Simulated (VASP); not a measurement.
# BaTe (Fm-3m) in VASP: settings compared, part 2 of 2

VASP 6.6.1.

**3. Relaxation of cell and atoms, LDA**

INCAR reads:

```
PREC = Accurate
ENCUT = 600
EDIFF = 1E-6
ISMEAR = -1
SIGMA = 0.02
LREAL = False
LASPH = True
NELM = 60
ALGO = Normal
ISIF = 3
LWAVE = False
LCHARG = False
GGA = CA
IBRION = 2
NSW = 80
EDIFFG = -0.005
```

KPOINTS reads:

```
Automatic mesh
0
Gamma
  6 6 6
```

POSCAR reads:

```
BaTe
1.0
    0.0000000000      3.5333946272      3.5333946272
    3.5333946272      0.0000000000      3.5333946272
    3.5333946272      3.5333946272      0.0000000000
Ba Te
1 1
Direct
    0.0000000000      0.0000000000      0.0000000000
    0.5000000000      0.5000000000      0.5000000000
```

Potentials or basis: VASP PAW LDA potentials, release 64 (Ba_sv, Te).

The run is started by

```console
> cat potpaw_LDA.64/Ba_sv/POTCAR potpaw_LDA.64/Te/POTCAR > POTCAR
> mpirun -np 1 vasp_std > vasp.out
```

OUTCAR:

```text
PREC = Accurate
   ENCUT = 600
   EDIFF = 1E-6
   ISMEAR = -1
   LREAL = False
   LASPH = True
   NELM = 60
   ISIF = 3
   GGA = CA
   IBRION = 2
   NSW = 80
   EDIFFG = -0.005

 ion  position               nearest neighbor table
   1  0.000  0.000  0.000-   2 3.53   2 3.53   2 3.53   2 3.53   2 3.53   2 3.53
   2  0.500  0.500  0.500-   1 3.53   1 3.53   1 3.53   1 3.53   1 3.53   1 3.53

  LATTYP: Found a face centered cubic cell.
 ALAT       =     7.0667892544

  Lattice vectors:

 A1 = (   0.0000000000,   3.5333946272,   3.5333946272)
 A2 = (   3.5333946272,   0.0000000000,   3.5333946272)
 A3 = (   3.5333946272,   3.5333946272,   0.0000000000)

Analysis of symmetry for initial positions (statically):
=====================================================================
 Subroutine PRICEL returns:
 Original cell was already a primitive cell.

[... 169 lines left out ...]
  in kB      -21.8094635    -21.8094635    -21.8094635      0.0000000     -0.0000000      0.0000000
  external PRESSURE =     -21.8094635 kB  Pullay stress =       0.0000000 kB
[... 59 lines left out ...]
--------------------------------------- Ionic step        3  -------------------------------------------

 number of electron      16.0000000 magnetization

 Free energy of the ion-electron system (eV)
  ---------------------------------------------------
  ext. energy  EPLUGINS =         0.00000000
  ---------------------------------------------------
  free energy    TOTEN  =        -9.61144612 eV

  energy without entropy =       -9.61144612  energy(sigma->0) =       -9.61144612

 E-fermi :   2.8081     XC(G=0):  -8.7188

 val. band max:        2.3811932460   @ k =   0.0000   0.0000   0.0000
 cond. band min:       3.6692913366   @ k =   0.5000   0.5000   0.0000
 fundamental gap:      1.2880980906
 Fermi energy:         2.8080677899

 k-point     1 :       0.0000    0.0000    0.0000
  band No.  band energies     occupation
      1     -24.4582      2.00000
      2      -9.6402      2.00000
      3      -9.6402      2.00000
      4      -9.6402      2.00000
      5      -7.3288      2.00000
      6       2.3812      2.00000
      7       2.3812      2.00000
      8       2.3812      2.00000
      9       5.1587      0.00000
     10       5.1587      0.00000
     11       5.1587      0.00000
     12       5.2518      0.00000
[... 252 lines left out ...]
  FREE ENERGIE OF THE ION-ELECTRON SYSTEM (eV)
  ---------------------------------------------------
  free  energy   TOTEN  =        -9.6114461175 eV

  energy  without entropy=       -9.6114461175  energy(sigma->0) =       -9.61144612

 reached required accuracy - stopping structural energy minimisation
```

CONTCAR:

```text
BaTe
   1.00000000000000
     0.0000000000000000    3.4477606212256107    3.4477606212256107
     3.4477606212256107   -0.0000000000000000    3.4477606212256107
     3.4477606212256107    3.4477606212256107    0.0000000000000000
  Ba              Te
     1     1
Direct
     0.0000000000000000    0.0000000000000000    0.0000000000000000
     0.5000000000000000    0.5000000000000000    0.5000000000000000

  0.00000000E+00  0.00000000E+00  0.00000000E+00
  0.00000000E+00  0.00000000E+00  0.00000000E+00
```

Run time: 49 s. Hardware: 1 thread of AMD EPYC 7R13 (Zen 3), shared host; peak memory 0.17 GiB.

What came out:

| Property | Result |
| --- | --- |
| Free energy | -9.6114 eV |
| Relaxed volume | 40.98 Å³/atom |
| Relaxed cell | a = 4.876 Å, b = 4.876 Å, c = 4.876 Å, α = 60.00°, β = 60.00°, γ = 60.00° |
| Space group after relaxing (to 0.1 Å) | Fm-3m (No. 225) |
| Energy gained by relaxing | 22.8 meV/atom |
| Ionic steps | 3 |
| Pressure after relaxing | 0.0 GPa |
| Band gap on the k mesh | 1.29 eV (least direct gap 1.67 eV) |

The path:
| step | energy change (eV) | largest force (eV/Å) | pressure (GPa) | volume (Å³) |
| --- | --- | --- | --- | --- |
| 1 | 0.0000 | 0.0000 | -2.18 | 88.23 |
| 2 | -0.0435 | 0.0000 | 0.53 | 80.78 |
| 3 | -0.0455 | 0.0000 | 0.00 | 81.97 |

Final structure:
```xyz
2
Lattice="0.0000 3.4478 3.4478 3.4478 0.0000 3.4478 3.4478 3.4478 0.0000" Properties=species:S:1:pos:R:3 pbc="T T T"
Ba    0.0000    0.0000    0.0000
Te    3.4478    3.4478    3.4478
```

Caveat: spin-orbit coupling is left out, which moves the levels of the heavy elements. A k mesh can miss the band edges.

**4. Relaxation of cell and atoms, PBE**

This run uses another cell than the first one, of 44.55 Å³/atom.

INCAR reads:

```
SYSTEM = BaTe
  ALGO = Normal
  EDIFF = 1E-6
  EDIFFG = -0.005
  ENCUT = 600
  GGA = PE
  IBRION = 2
  ISIF = 3
  ISMEAR = -1
  LASPH = .TRUE.
  LCHARG = .FALSE.
  LREAL = .FALSE.
  LWAVE = .FALSE.
  NELM = 60
  NSW = 80
  PREC = Accurate
  SIGMA = 0.02
```

KPOINTS reads:

```
k-points
0
G
  6 6 6
  0 0 0
```

POSCAR reads:

```
BaTe
1.0
    0.0000000000      3.5449197700      3.5449197700
    3.5449197700      0.0000000000      3.5449197700
    3.5449197700      3.5449197700      0.0000000000
Ba Te
1 1
Direct
    0.0000000000      0.0000000000      0.0000000000
    0.5000000000      0.5000000000      0.5000000000
```

Potentials or basis: VASP PAW PBE potentials, release 64 (Ba_sv, Te).

The run is started by

```console
> cat potpaw_PBE.64/Ba_sv/POTCAR potpaw_PBE.64/Te/POTCAR > POTCAR
> mpirun -np 1 vasp_std > vasp.out
```

Run time: 21 s. Hardware: 1 thread of AMD EPYC 7R13 (Zen 3), shared host; peak memory 0.2 GiB.

It converged, with:

```
Free energy             : -8.6294 eV
Pressure after relaxing : 0.0 GPa
Band gap on the k mesh  : 1.60 eV (least direct gap 1.98 eV)
```

Final structure:
```xyz
2
Lattice="0.0000 3.5449 3.5449 3.5449 0.0000 3.5449 3.5449 3.5449 0.0000" Properties=species:S:1:pos:R:3 pbc="T T T"
Ba    0.0000    0.0000    0.0000
Te    3.5449    3.5449    3.5449
```

Levels at points of the mesh, in eV from the valence-band top:
```csv
k point,band 4,band 5,band 6,band 7,band 8,band 9,band 10,band 11,band 12
"(0.00, 0.00, 0.00)",-12.26,-9.46,0.00,0.00,0.00,2.76,2.95,2.95,2.95
"(0.50, 0.00, 0.00)",-12.28,-8.83,-2.13,-1.05,-1.05,4.14,4.66,4.80,4.80
"(0.50, 0.50, 0.00)",-12.34,-9.26,-1.12,-0.38,-0.38,1.60,4.37,4.48,5.42
```

Caveat: the relaxation stopped at its first step, so nothing moved; spin-orbit coupling is left out, which moves the levels of the heavy elements.

**5. Relaxation of cell and atoms, r2SCAN**

POSCAR reads:

```
BaTe
1.0
    0.0000000000      3.5333946272      3.5333946272
    3.5333946272      0.0000000000      3.5333946272
    3.5333946272      3.5333946272      0.0000000000
Ba Te
1 1
Direct
    0.0000000000      0.0000000000      0.0000000000
    0.5000000000      0.5000000000      0.5000000000
```

INCAR.step1 reads:

```
  PREC = Accurate
  ENCUT = 600
  ISMEAR = -1
  SIGMA = 0.02
  LREAL = False
  LASPH = True
  NELM = 80
  GGA = PE
  ALGO = Normal
  EDIFF = 1E-4
  LWAVE = True
  LCHARG = False
```

INCAR.step2 reads:

```
  PREC = Accurate
  ENCUT = 600
  EDIFF = 1E-6
  ISMEAR = -1
  SIGMA = 0.02
  LREAL = False
  LASPH = True
  NELM = 80
  ALGO = Normal
  ISIF = 3
  LWAVE = False
  LCHARG = False
  METAGGA = R2SCAN
  LMIXTAU = True
  IBRION = 2
  NSW = 80
  EDIFFG = -0.005
  ISTART = 1
```

KPOINTS reads:

```
Automatic mesh
0
Gamma
  6 6 6
```

The run is started by

```console
> cat potpaw_PBE.64/Ba_sv/POTCAR potpaw_PBE.64/Te/POTCAR > POTCAR
> cp INCAR.step1 INCAR
> mpirun -np 1 vasp_std > vasp.out
> cp INCAR.step2 INCAR
> mpirun -np 1 vasp_std > vasp.out
```

Wall time 3.8 min (1 thread of AMD EPYC 7R13 (Zen 3), shared host); peak memory 0.23 GiB.

It converged, with:

- Free energy: -56.0297 eV
- Relaxed volume: 44.49 Å³/atom
- Relaxed cell: a = 5.011 Å, b = 5.011 Å, c = 5.011 Å, α = 60.00°, β = 60.00°, γ = 60.00°
- Space group after relaxing (to 0.1 Å): Fm-3m (No. 225)
- Energy gained by relaxing: 0.3 meV/atom
- Ionic steps: 3
- Pressure after relaxing: 0.0 GPa
- Band gap on the k mesh: 1.95 eV (least direct gap 2.34 eV)

The path:
```tsv
step	energy change (eV)	largest force (eV/Å)	pressure (GPa)	volume (Å³)
1	0.0000	0.0000	0.26	88.23
2	-0.0006	0.0000	-0.06	89.16
3	-0.0006	0.0000	0.00	88.97
```

Final structure:
```yaml
crystal:
  lattice:
    - [0.00000, 3.54332, 3.54332]
    - [3.54332, 0.00000, 3.54332]
    - [3.54332, 3.54332, 0.00000]
  atoms:
    - { symbol: Ba, position: [0.00000, 0.00000, 0.00000] }
    - { symbol: Te, position: [0.50000, 0.50000, 0.50000] }
```

Levels at points of the mesh, in eV from the valence-band top:
```csv
k point,band 5,band 6,band 7,band 8,band 9,band 10,band 11,band 12
"(0.00, 0.00, 0.00)",-9.73,0.00,0.00,0.00,3.36,3.36,3.36,3.43
"(0.50, 0.00, 0.00)",-9.06,-2.12,-1.05,-1.05,4.59,5.17,5.33,5.33
"(0.50, 0.50, 0.00)",-9.53,-1.14,-0.39,-0.39,1.95,4.88,5.19,6.06
```

Caveat: the PAW data sets were made with another functional, which shifts forces and pressure a little; spin-orbit coupling is left out, which moves the levels of the heavy elements.

**6. Overview**

```tsv
level	potentials or basis	cell	gap on the mesh (eV)	pressure (GPa)	relaxed volume (Å³/atom)
PBEsol	VASP PAW PBE potentials, release 64 (Ba_sv, Te)	relaxed from a = 4.997 Å, angles 60.0°, 2 atoms	1.40	0.0	42.31
LDA	VASP PAW LDA potentials, release 64 (Ba_sv, Te)	relaxed from a = 4.997 Å, angles 60.0°, 2 atoms	1.29	0.0	40.98
PBE	VASP PAW PBE potentials, release 64 (Ba_sv, Te)	relaxed from a = 5.013 Å, angles 60.0°, 2 atoms	1.60	0.0	-
r2SCAN	VASP PAW PBE potentials, release 64 (Ba_sv, Te)	relaxed from a = 4.997 Å, angles 60.0°, 2 atoms	1.95	0.0	44.49
```

Alike in all rows: task relaxation of cell and atoms; no spin polarisation; k mesh 6 × 6 × 6; cutoff (eV) 600; smearing fermi-dirac 0.02 eV.

Caveats: spin-orbit coupling is left out, which moves the levels of the heavy elements; the PAW data sets were made with another functional, which shifts forces and pressure a little (at least some runs); the relaxation stopped at its first step, so nothing moved (at least some runs).

Absolute energies hang on the potentials; compare differences alone.
